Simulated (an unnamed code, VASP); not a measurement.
Two plane-wave programs on YPt4

```
CELL_PARAMETERS angstrom
2.89709 0.00000 0.00000
-1.44854 2.50895 0.00000
0.00000 0.00000 11.90735
ATOMIC_POSITIONS crystal
Y 0.00000 0.00000 0.50000
Pt 0.33333 0.66667 0.70393
Pt 0.66667 0.33333 0.90346
Pt 0.33333 0.66667 0.09654
Pt 0.66667 0.33333 0.29607
```

Alike in both runs: functional PBE; k mesh 6 × 6 × 2; occupations gaussian, width 0.1 eV; no spin polarisation.

The unnamed code relaxed the structure, and its values are those at the end. VASP's run is a single point on that final structure, the one shown.

|  | VASP | unnamed code |
| --- | --- | --- |
| version | VASP 6.6.1 | unnamed code |
| potentials or method | VASP PAW PBE potentials, release 64 (Y_sv, Pt) | scalar-relativistic, plane waves, PAW |
| plane-wave cutoff (eV) | 520 | 420 |
| valence electrons in the cell | 51 | 83 |

```tsv
	VASP	unnamed code	unnamed code less VASP
gap on the k mesh at the Fermi level (eV)	none	none	-
pressure (GPa)	-0.4	-0.1	+0.33
rms of the force components (eV/Å)	0.005	0.002	-0.0027
```

A gap of «none» marks a metal or a gap that the smearing closes. With one functional, cell and mesh, what is left measures potentials, basis and numerics. VASP's potentials hold 51 valence electrons a cell and the unnamed code's 83, so a difference there can come from the potentials and not from the codes.

The k mesh is coarse, so the values compare programs but aren't converged. Neither program's run includes spin-orbit coupling.

Cost of the runs:

|  | unnamed code | VASP |
| --- | --- | --- |
| wall time | 31 s | not given |
| run on | 1 thread | 1 core |
| processor | Arm Neoverse V2 | Intel Xeon 6975P-C (Granite Rapids) |
| launch command | `dft run input.yaml --threads 1 --pin off --max-ram 2560MiB --backend cpu --events-out ev --progress --plain --runs-dir out` | `mpirun -np 1 vasp_std > vasp.out` |

Each run was timed once on a shared host, so it is rough. The unnamed code's time covers its whole relaxation, of 11 steps. The unnamed code was a development build.
